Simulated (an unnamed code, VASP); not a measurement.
## One calculation of SrAg2, two programs

File INCAR:

```
SYSTEM = SrAg2
ALGO = Normal ; EDIFF = 1E-6
ENCUT = 500 ; GGA = PS
GGA_COMPAT = .FALSE. ; ISIF = 2
ISMEAR = 0 ; LASPH = .TRUE.
LCHARG = .FALSE. ; LREAL = .FALSE.
LWAVE = .FALSE. ; NBANDS = 41
NELM = 120 ; PREC = Accurate
SIGMA = 0.1
```

KPOINTS

```
k-points
0
G
  4 4 4
  0 0 0
```

Contents of POSCAR:

```
SrAg2
1.0
   -2.4085000000      3.8550000000      4.1315000000
    2.4085000000     -3.8550000000      4.1315000000
    2.4085000000      3.8550000000     -4.1315000000
Sr Ag
2 4
Direct
    0.3000000000      0.0500000000      0.2500000000
    0.7000000000      0.9500000000      0.7500000000
    0.8900000000      0.3400000000      0.5500000000
    0.2900000000      0.3400000000      0.9500000000
    0.1100000000      0.6600000000      0.4500000000
    0.7100000000      0.6600000000      0.0500000000
```

Input for the unnamed code:

```yaml
crystal:
  lattice:
    - [-2.4085, 3.855, 4.1315]
    - [2.4085, -3.855, 4.1315]
    - [2.4085, 3.855, -4.1315]
  atoms:
    - { symbol: Sr, position: [0.3, 0.05, 0.25] }
    - { symbol: Sr, position: [0.7, 0.95, 0.75] }
    - { symbol: Ag, position: [0.89, 0.34, 0.55] }
    - { symbol: Ag, position: [0.29, 0.34, 0.95] }
    - { symbol: Ag, position: [0.11, 0.66, 0.45] }
    - { symbol: Ag, position: [0.71, 0.66, 0.05] }
basis:
  ecutwfc: 420
kpoints:
  mp_grid: { grid: [4, 4, 4] }
hamiltonian:
  xc: pbesol
scf:
  occupations: { method: gaussian, width: 0.1 }
output:
  forces: true
  stress: true
  eigenvalues: true
```

Alike in both runs: task single point; functional PBEsol; k mesh 4 × 4 × 4; occupations gaussian, width 0.1 eV; no spin polarisation.

```csv
,VASP,unnamed code
version,VASP 6.6.1,unnamed code
potentials or method,"VASP PAW PBE potentials, release 64 (Sr_sv, Ag)","scalar-relativistic, plane waves, PAW"
plane-wave cutoff (eV),500,420
valence electrons in the cell,64,96
```

VASP gave:

| Item | Value |
| --- | --- |
| gap on the k mesh at the Fermi level (eV) | none |
| pressure (GPa) | -1.9 |
| traceless stress, the component that is largest in VASP (GPa) | 0.27 |
| rms of the force components (eV/Å) | 0.136 |

Problem. Which values does the unnamed code return?

Solution. gap on the k mesh at the Fermi level (eV): none; pressure (GPa): -1.9; traceless stress, the component that is largest in VASP (GPa): 0.29; rms of the force components (eV/Å): 0.136.

VASP's potentials were made for PBE, not for PBEsol. Atom by atom the forces differ by 0.000 eV/Å (rms over components). A gap of «none» marks a metal or a gap that the smearing closes. VASP's potentials hold 64 valence electrons a cell and the unnamed code's 96, so a difference there can come from the potentials and not from the codes.

The k mesh is coarse, so the values compare programs but aren't converged.

How long it took:

- unnamed code: 7.4 s of wall time on 1 thread of an Arm Neoverse V2, started by `dft run input.yaml --threads 1 --pin off --max-ram 2560MiB --backend cpu --events-out ev --progress --plain --runs-dir out`.

Each time is that of a single run on a shared host, so it is rough. A time includes anything else that the run computed. The unnamed code was a development build.
